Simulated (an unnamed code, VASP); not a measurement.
## Cd3Hg2O5 in VASP and in the unnamed code

```
Cd Hg O
1.0
    -3.04291    1.75781   -0.05784
    -3.04291   -1.75781   -0.05784
    -0.37214    0.00000   15.24181
Cd Hg O
3 2 5
Direct
  0.16558 0.16558 0.58707
  0.83442 0.83442 0.41293
  0.50000 0.50000 0.00000
  0.16722 0.16722 0.20672
  0.83278 0.83278 0.79328
  0.50000 0.50000 0.50000
  0.16879 0.16879 0.33755
  0.16573 0.16573 0.07601
  0.83427 0.83427 0.92399
  0.83121 0.83121 0.66245
```

Alike in both runs: task single point; functional PBE; k mesh 8 × 8 × 2; occupations gaussian, width 0.2 eV; no spin polarisation.

|  | VASP | unnamed code |
| --- | --- | --- |
| version | VASP 6.6.1 | unnamed code |
| potentials or method | VASP PAW PBE potentials, release 64 (Cd, Hg, O) | scalar-relativistic, plane waves, PAW |
| plane-wave cutoff (eV) | 600 | 420 |
| valence electrons in the cell | 90 | 130 |

```tsv
	VASP	unnamed code	unnamed code less VASP
gap on the k mesh at the Fermi level (eV)	none	none	-
pressure (GPa)	1.3	0.0	-1.30
traceless stress, the component that is largest in VASP (GPa)	1.62	0.04	-1.584
rms of the force components (eV/Å)	0.098	0.002	-0.0961
```

Atom by atom the forces differ by 0.097 eV/Å (rms over components). A gap of «none» marks a metal or a gap that the smearing closes. VASP's potentials hold 90 valence electrons a cell and the unnamed code's 130, so a difference there can come from the potentials and not from the codes.

Neither program's run includes spin-orbit coupling.

Cost of the runs:

|  | VASP | unnamed code |
| --- | --- | --- |
| wall time | not given | 8.3 s |
| run on | 1 core | 4 threads |
| processor | virtual AMD Turin | Arm Neoverse V1 |
| launch command | `mpirun -np 1 vasp_std > vasp.out` | `dft run input.yaml --threads 4 --pin off --max-ram 8192MiB --backend cpu --events-out ev --progress --plain --runs-dir out` |

Each run was timed once on a shared host, so it is rough. A time includes anything else that the run computed. The unnamed code was a development build.
